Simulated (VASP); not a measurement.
MgTi: single point with LDA

MgTi:

```xyz
2
Lattice="2.8943 0.0000 0.0000 -1.4472 2.5066 0.0000 0.0000 0.0000 5.2589" Properties=species:S:1:pos:R:3 pbc="T T T"
Mg    0.0000    0.0000    0.0000
Ti    1.4472    0.8355    2.6295
```

* Program: VASP 6.6.1
* Task: single point
* Functional: LDA
* Potentials or basis: VASP PAW LDA potentials, release 64 (Mg, Ti_sv)
* Cutoff: 520 eV
* k mesh: 13 × 13 × 6
* Occupations: fermi-dirac, width 0.03 eV
* Spin: collinear spin
* Starting moments: [0.0, 0.15] μB
* Fixed moment: 0.15 μB

```
Pressure                                              : -5.3 GPa
Net moment                                            : 0.15 μB per cell
Site moments                                          : Mg +0.01; Ti +0.08 μB
Valence electrons inside the program's atomic spheres : Mg 0.42; Ti 10.23
```

Stress tensor (GPa, compression positive):
```
-5.28  0.00  0.00
 0.00 -5.28  0.00
 0.00  0.00 -5.43
```

It took 110 s on 1 thread of Intel Xeon 8259CL, with other jobs on the host, peak memory 0.22 GiB.

Caveat: the cell stands under tension; the total moment is fixed, so each spin has its own Fermi level and the state may be an excited one.
